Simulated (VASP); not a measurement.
Here is a VASP 6.6.1 calculation.

File INCAR:

```
PREC = Accurate
ENCUT = 420
EDIFF = 1E-6
ISMEAR = -1
SIGMA = 0.01
LREAL = Auto
LASPH = T
NELM = 200
ALGO = Normal
ISIF = 2
LWAVE = F
LCHARG = F
ISPIN = 2
MAGMOM = 0.02 0 0 0.02 0 0.02 0 0.05 0.05 0.05 0 0 0.31 0 0 0 0 0 0 0 0 0 0 0 0 0 0 0 0 0 0
LORBIT = 11
NUPDOWN = 1.0
GGA = PE
NBANDS = 86
GGA_COMPAT = F
```

Contents of KPOINTS:

```
regular mesh
0
Gamma
  1 1 1
```

File POSCAR:

```
B16As15
1.0
   -4.8093418000      4.8093418000     -4.8093418000
    4.8093418000      4.8093418000      4.8093418000
    4.8093418000     -4.8093418000     -4.8093418000
B As
16 15
Direct
   -0.0020605064     -0.0014479287      0.7145453142
   -0.0027634233      0.2456158318      0.4985837176
   -0.0026904427      0.4968841304      0.2475178163
   -0.0021487234      0.7126570051      0.0002030298
    0.2508480722     -0.0014872389      0.5000481166
    0.2838843597      0.2844471458      0.2861608049
    0.2509280765      0.4983021511      0.0003872397
    0.2508890906      0.7514899784      0.7532653011
    0.4978661303     -0.0014742269      0.2474779553
    0.4979738018      0.2456205647      0.0003386589
    0.4989170182      0.5002020576      0.7491549047
    0.4990234037      0.7473224017      0.5020719308
    0.7529717603     -0.0014723579      0.0003062937
    0.7501705727      0.2496696906      0.7532047234
    0.7512162050      0.4987952771      0.5006370506
    0.7501289276      0.7514594383      0.2515210168
   -0.2536042557     -0.5002744932     -0.2516388191
   -0.0015723654      0.2505238111      0.7535738407
    0.0017171680      0.4998730677      0.5016657916
   -0.0016663994      0.7517587278      0.2521917049
    0.2496637836     -0.0014514690      0.7521151828
    0.2451261285      0.2452715332      0.4989260467
    0.2452073330      0.4972486994      0.2471496018
    0.2495786307      0.7502596381      0.0003055893
    0.5003317294     -0.0015067241      0.4991009177
    0.4979569308      0.2468392116      0.2486344911
    0.5003527711      0.4972165976      0.0003145886
    0.5042807974      0.7520900789      0.7539175382
    0.7507019344     -0.0014631214      0.2466976348
    0.7507946013      0.2450200317      0.0003634921
    0.7464665054      0.7465567752      0.5016130835
```

Potentials or basis: VASP PAW PBE potentials, release 64 (B, As).

The run is started by

```sh
$ cat potpaw_PBE.64/B/POTCAR potpaw_PBE.64/As/POTCAR > POTCAR
$ mpirun -np 1 vasp_gam > vasp.out
```

Problem. Predict the pressure.

Solution. 0.8 GPa.

Problem. Estimate the largest force.

Solution. 0.035 eV/Å.

Forces on the atoms (eV/Å):
```
B    0.017 -0.019 -0.023
B    0.009  0.002 -0.001
B    0.007  0.001  0.003
B    0.023  0.019  0.013
B   -0.001  0.001 -0.004
B   -0.019 -0.024  0.015
B   -0.003  0.004  0.002
B   -0.009  0.000 -0.003
B   -0.007  0.006 -0.008
B   -0.003  0.008 -0.004
B   -0.004 -0.009  0.002
B    0.001 -0.004  0.013
B   -0.015  0.015 -0.015
B    0.004 -0.001  0.010
B   -0.005  0.001  0.000
B   -0.005 -0.011 -0.001
As  -0.003  0.001  0.015
As   0.005  0.005  0.000
As  -0.007 -0.004 -0.009
As   0.009  0.000 -0.009
As  -0.002  0.007  0.003
As   0.009 -0.009 -0.009
As   0.005  0.009  0.014
As   0.015  0.003 -0.001
As  -0.015  0.003 -0.006
As  -0.012  0.004 -0.005
As   0.006  0.006  0.000
As  -0.009 -0.004  0.000
As   0.005 -0.014 -0.004
As   0.005  0.003  0.006
As  -0.001 -0.001  0.005
```

Caveat: the k points lie up to 0.92 Å⁻¹ apart; the total moment is fixed, so each spin has its own Fermi level.

Time and hardware: the PBE single point behind this (31 atoms in its input) needed 5.8 min (wall time) on one MPI rank of Intel Xeon 8259CL. The host was shared, so the time is rough.
